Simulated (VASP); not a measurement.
# BiPt2 (P6/mmm) in VASP: notebook

BiPt2 is run at these levels: PBE; tasks: relaxation of cell and atoms, single point.

All numbers are computed with VASP 6.6.1; they aren't measurements. Logs are shortened: lines on timing, memory, paths and dates and some standing lists are left out, and cuts for length are marked.

### 1 The cell of the first run

It takes space group P6/mmm (No. 191, hexagonal). The conventional cell has a = 3.944 Å, b = 3.944 Å, c = 4.258 Å, α = 90.00°, β = 90.00°, γ = 120.00°. Bi (site symmetry 6/mmm) has 12 Pt at 3.12 Å and 8 Bi at 3.94 to 4.26 Å within 4.3 Å. Pt (site symmetry -6m2) has 3 Pt at 2.28 Å and 6 Bi at 3.12 Å within 3.2 Å.

### 2 Relaxation of cell and atoms, PBE

INCAR reads:

```
SYSTEM = BiPt2
PREC = Accurate ; ENCUT = 500
EDIFF = 1E-7 ; ISMEAR = 0
SIGMA = 0.1 ; LREAL = .False.
LASPH = .True. ; NELM = 120
ALGO = Normal ; ISIF = 3
LWAVE = .False. ; LCHARG = .False.
GGA = PE ; IBRION = 2
NSW = 90 ; EDIFFG = -0.04
GGA_COMPAT = .False. ; NELMIN = 4
```

KPOINTS reads:

```
Automatic mesh
0
Gamma
  6 6 4
  0 0 0
```

POSCAR reads:

```
BiPt2
1.0
    3.9440128160      0.0000000000      0.0000000000
   -1.9720064080      3.4156152915      0.0000000000
    0.0000000000      0.0000000000      4.2584855987
Bi Pt
1 2
Direct
    0.0000000000      0.0000000000      0.0000000000
    0.3333333333      0.6666666667      0.5000000000
    0.6666666667      0.3333333333      0.5000000000
```

Potentials or basis: VASP PAW PBE potentials, release 64 (Bi_d, Pt).

Run with:

```sh
$ cat potpaw_PBE.64/Bi_d/POTCAR potpaw_PBE.64/Pt/POTCAR > POTCAR
$ mpirun -np 1 vasp_std > vasp.out
```

OUTCAR:

```text
SYSTEM = BiPt2
   PREC = Accurate
   ENCUT = 500
   EDIFF = 1E-7
   ISMEAR = 0
   LREAL = .False.
   LASPH = .True.
   NELM = 120
   ISIF = 3
   GGA = PE
   IBRION = 2
   NSW = 90
   EDIFFG = -0.04
   NELMIN = 4

 ion  position               nearest neighbor table
   1  0.000  0.000  0.000-   2 3.12   3 3.12   2 3.12   3 3.12   2 3.12   2 3.12   3 3.12   3 3.12
                             3 3.12   3 3.12   2 3.12   2 3.12
   2  0.333  0.667  0.500-   3 2.28   3 2.28   3 2.28   1 3.12   1 3.12   1 3.12   1 3.12   1 3.12
                             1 3.12
   3  0.667  0.333  0.500-   2 2.28   2 2.28   2 2.28   1 3.12   1 3.12   1 3.12   1 3.12   1 3.12
                             1 3.12

  LATTYP: Found a hexagonal cell.
 ALAT       =     3.9440128160
 C/A-ratio  =     1.0797342193

  Lattice vectors:

 A1 = (   3.9440128160,   0.0000000000,   0.0000000000)
 A2 = (  -1.9720064080,   3.4156152915,   0.0000000000)
 A3 = (   0.0000000000,   0.0000000000,   4.2584855987)

Analysis of symmetry for initial positions (statically):
=====================================================================
 Subroutine PRICEL returns:
 Original cell was already a primitive cell.

 Routine SETGRP: Setting up the symmetry group for a
 hexagonal supercell.

 Subroutine GETGRP returns: Found 24 space group operations
 (whereof 24 operations were pure point group operations)
 out of a pool of 24 trial point group operations.

The static configuration has the point symmetry D_6h.

Analysis of symmetry for dynamics (positions and initial velocities):
=====================================================================
 Subroutine PRICEL returns:
 Original cell was already a primitive cell.

 Routine SETGRP: Setting up the symmetry group for a
 hexagonal supercell.

 Subroutine GETGRP returns: Found 24 space group operations
 (whereof 24 operations were pure point group operations)
 out of a pool of 24 trial point group operations.

The dynamic configuration has the point symmetry D_6h.

 Subroutine INISYM returns: Found 24 space group operations
 (whereof 24 operations are pure point group operations),
 and found     1 'primitive' translations

----------------------------------------------------------------------------------------

                                     Primitive cell

  volume of cell :      57.3670

  direct lattice vectors                    reciprocal lattice vectors
     3.944012816  0.000000000  0.000000000     0.253548872  0.146386509  0.000000000
    -1.972006408  3.415615291  0.000000000     0.000000000  0.292773019  0.000000000
     0.000000000  0.000000000  4.258485599     0.000000000  0.000000000  0.234825263

  length of vectors
     3.944012816  3.944012816  4.258485599     0.292773019  0.292773019  0.234825263

  position of ions in fractional coordinates (direct lattice)
     0.000000000  0.000000000  0.000000000
     0.333333333  0.666666667  0.500000000
     0.666666667  0.333333333  0.500000000

  ion indices of the primitive-cell ions
   primitive index   ion index
                 1           1
                 2           2
                 3           3

----------------------------------------------------------------------------------------

 KPOINTS: Automatic mesh

Automatic generation of k-mesh.
 Grid dimensions read from file:
 generate k-points for:    6    6    4

 Generating k-lattice:

  Cartesian coordinates                     Fractional coordinates (reciprocal lattice)
     0.042258145  0.024397752  0.000000000     0.166666667  0.000000000  0.000000000
     0.000000000  0.048795503  0.000000000     0.000000000  0.166666667  0.000000000
     0.000000000  0.000000000  0.058706316     0.000000000  0.000000000  0.250000000

  Length of vectors
     0.048795503  0.048795503  0.058706316

  Shift w.r.t. Gamma in fractional coordinates (k-lattice)
     0.000000000  0.000000000  0.000000000

 Subroutine IBZKPT returns following result:
 ===========================================

 Found     21 irreducible k-points:

 Following reciprocal coordinates:
            Coordinates               Weight
  0.000000  0.000000  0.000000      1.000000
  0.166667 -0.000000  0.000000      6.000000
  0.333333 -0.000000  0.000000      6.000000
  0.500000 -0.000000  0.000000      3.000000
  0.166667  0.166667  0.000000      6.000000
  0.333333  0.166667  0.000000     12.000000
[... 13 lines left out ...]
  0.333333  0.166667  0.500000     12.000000
  0.333333  0.333333  0.500000      2.000000
   k-points           NKPTS =     21   k-points in BZ     NKDIM =     21   number of bands    NBANDS=     21
   number of dos      NEDOS =    301   number of ions     NIONS =      3
   total plane-waves  NPLWV =  28800
   dimension x,y,z NGX =    30 NGY =   30 NGZ =   32
   dimension x,y,z NGXF=    60 NGYF=   60 NGZF=   64
   ions per type =               1   2
   NGX,Y,Z   is equivalent  to a cutoff of  12.65, 12.65, 12.49 a.u.
   NGXF,Y,Z  is equivalent  to a cutoff of  25.29, 25.29, 24.98 a.u.
 SYSTEM =  BiPt2
   PREC   = accura    normal or accurate (medium, high low for compatibility)
   ISTART =      0    job   : 0-new  1-cont  2-samecut
   ICHARG =      2    charge: 1-file 2-atom 10-const
   ISPIN  =      1    spin polarized calculation?
   LNONCOLLINEAR =      F non collinear calculations
   LSORBIT =      F    spin-orbit coupling
   LASPH  =      T    aspherical Exc in radial PAW
   ENCUT  =  500.0 eV  36.75 Ry    6.06 a.u.   7.19  7.19  7.76*2*pi/ulx,y,z
   NELM   =    120;   NELMIN=  4; NELMDL= -5     # of ELM steps
   EDIFF  = 0.1E-06   stopping-criterion for ELM
   LREAL  =      F    real-space projection
   EDIFFG = -.4E-01   stopping-criterion for IOM
   NSW    =     90    number of steps for IOM
   IBRION =      2    ionic relax: 0-MD 1-quasi-New 2-CG
   NFREE  =      1    steps in history (QN), initial steepest desc. (CG)
   ISIF   =      3    stress and relaxation
   ISYM   =      2    0-nonsym 1-usesym 2-fastsym
   POTIM  = 0.5000    time-step for ionic-motion
   TEBEG  =    0.0;   TEEND  =   0.0 temperature during run
   PSTRESS=    0.0 pullay stress
   NELECT =      35.0000    total number of electrons
   NUPDOWN=      -1.0000    fix difference up-down
   EMIN   =  10.00;   EMAX   =-10.00  energy-range for DOS
   EFERMI =   0.00;   METHOD = LEGACY
   ISMEAR =     0;   SIGMA  =   0.10  broadening in eV -4-tet -1-fermi 0-gaus
   EFERMI_NEDOS =   21; number of points for ismear=-14 and -15
   IALGO  =     38    algorithm
   IMIX   =      4    mixing-type and parameters
     AMIX     =   0.40;   BMIX     =  1.00
     AMIX_MAG =   1.60;   BMIX_MAG =  1.00
  volume/ion in A,a.u.               =      19.12       129.04
  Fermi-wavevector in a.u.,A,eV,Ry     =   1.388492  2.623869 26.230806  1.927910
  Thomas-Fermi vector in A             =   2.512613
   LORBIT       =      0    0 simple, 1 ext, 2 COOP (PROOUT), +10 PAW based schemes
   GGA     = PE    functional components
   LHFCALC =     F    Hartree Fock is set to
   AEXX    =    0.0000 exact exchange contribution
   IVDW    =     0    specifies the selected vdW correction
   LEPSILON=     F    determine dielectric tensor
   LRPA    =     F    only Hartree local field effects (RPA)
 conjugate gradient relaxation of ions
 non-spin polarized calculation
 Gauss-broadening in eV      SIGMA  =   0.10
  energy-cutoff  :      500.00
  volume of cell :       57.37
 maximum number of plane-waves:      1488
 NGX is ok and might be reduce to    30

--------------------------------------- Ionic step        1  -------------------------------------------

 number of electron      35.0000011 magnetization

 Free energy of the ion-electron system (eV)
  ---------------------------------------------------
  ext. energy  EPLUGINS =         0.00000000
  ---------------------------------------------------
  free energy    TOTEN  =       -13.73931601 eV

  energy without entropy =      -13.72239115  energy(sigma->0) =      -13.73085358

 E-fermi :  10.7253     XC(G=0): -12.1665

 val. band max:       10.7163986989   @ k =   0.3333   0.1667   0.2500
 cond. band min:      10.7880701720   @ k =   0.3333  -0.0000   0.2500
 fundamental gap:      0.0716714731
 Fermi energy:        10.7252601562

 k-point     1 :       0.0000    0.0000    0.0000
  band No.  band energies     occupation
      1     -12.5237      2.00000
      2     -12.5237      2.00000
      3     -12.5119      2.00000
      4     -12.4874      2.00000
      5     -12.4874      2.00000
      6      -2.5100      2.00000
[... 527 lines left out ...]
  energy  without entropy=      -13.7223911455  energy(sigma->0) =      -13.73085358

--------------------------------------- Ionic step        2  -------------------------------------------

 number of electron      35.0000006 magnetization

 E-fermi :   2.7752     XC(G=0):  -9.0008

 val. band max:        2.7382417590   @ k =   0.3333   0.1667   0.2500
 cond. band min:       2.7770196415   @ k =   0.5000  -0.0000   0.0000
 fundamental gap:      0.0387778826
 Fermi energy:         2.7752308588

 k-point     1 :       0.0000    0.0000    0.0000
  band No.  band energies     occupation
      1     -20.5441      2.00000
      2     -20.5333      2.00000
      3     -20.5333      2.00000
      4     -20.5297      2.00000
      5     -20.5297      2.00000
      6      -7.8550      2.00000
[... 560 lines left out ...]
  FREE ENERGIE OF THE ION-ELECTRON SYSTEM (eV)
  ---------------------------------------------------
  free  energy   TOTEN  =       -15.5064317265 eV

  energy  without entropy=      -15.4855086407  energy(sigma->0) =      -15.49597018

[... ionic steps 4 to 8 ...]

--------------------------------------- Ionic step        9  -------------------------------------------

 number of electron      35.0000006 magnetization

------------------------ aborting loop because EDIFF is reached ----------------------------------------

  FORCE on cell =-STRESS in cart. coord.  units (eV):
  Direction    XX          YY          ZZ          XY          YZ          ZX
  --------------------------------------------------------------------------------------
  -------------------------------------------------------------------------------------
  Total        1.0476035      1.0476035      0.2903580      0.0000000     -0.0000000      0.0000000
  in kB       26.4627745     26.4627745      7.3345287      0.0000000     -0.0000000      0.0000000
  external PRESSURE =      20.0866926 kB  Pullay stress =       0.0000000 kB
[... 59 lines left out ...]
  energy  without entropy=      -15.7781675080  energy(sigma->0) =      -15.78729010

--------------------------------------- Ionic step       11  -------------------------------------------

 number of electron      34.9999992 magnetization

 Free energy of the ion-electron system (eV)
  ---------------------------------------------------
  ext. energy  EPLUGINS =         0.00000000
  ---------------------------------------------------
  free energy    TOTEN  =       -15.81798212 eV

  energy without entropy =      -15.80199798  energy(sigma->0) =      -15.80999005

 E-fermi :   8.7883     XC(G=0): -11.6308

 val. band max:        8.7759106748   @ k =   0.3333   0.1667   0.2500
 cond. band min:       8.8197881417   @ k =   0.3333   0.1667   0.0000
 fundamental gap:      0.0438774669
 Fermi energy:         8.7882853587

 k-point     1 :       0.0000    0.0000    0.0000
  band No.  band energies     occupation
      1     -14.2768      2.00000
      2     -14.2205      2.00000
      3     -14.2205      2.00000
      4     -14.2105      2.00000
      5     -14.2105      2.00000
      6      -3.6295      2.00000
[... 523 lines left out ...]
  FREE ENERGIE OF THE ION-ELECTRON SYSTEM (eV)
  ---------------------------------------------------
  free  energy   TOTEN  =       -15.8179821191 eV

  energy  without entropy=      -15.8019979787  energy(sigma->0) =      -15.80999005

 reached required accuracy - stopping structural energy minimisation
```

Wall time 7.5 min (1 thread of Intel Xeon (Emerald Rapids), shared host); peak memory 0.19 GiB.

What came out:

```
Free energy                           : -15.8180 eV
Relaxed volume                        : 21.37 Å³/atom
Relaxed cell                          : a = 4.435 Å, b = 4.435 Å, c = 3.763 Å, α = 90.00°, β = 90.00°, γ = 120.00°
Space group after relaxing (to 0.1 Å) : P6/mmm (No. 191)
Pressure after relaxing               : 0.0 GPa
Band gap on the k mesh                : zero (an odd number of electrons rules out a gap without spin polarisation)
```

Final structure:
```
Bi Pt
1.0
     4.43531    0.00000    0.00000
    -2.21766    3.84109    0.00000
     0.00000    0.00000    3.76312
Bi Pt
1 2
Cartesian
  0.0000 0.0000 0.0000
  0.0000 2.5607 1.8816
  2.2177 1.2804 1.8816
```

Caveat: the k points lie up to 0.42 Å⁻¹ apart in the final cell, too coarse for converged energies and pressures of a metal; spin-orbit coupling is left out, which moves the levels of the heavy elements.

(Part 1 of 2 ends here.)

The gap in the log of VASP goes by the Fermi energy; the results here count the filled bands.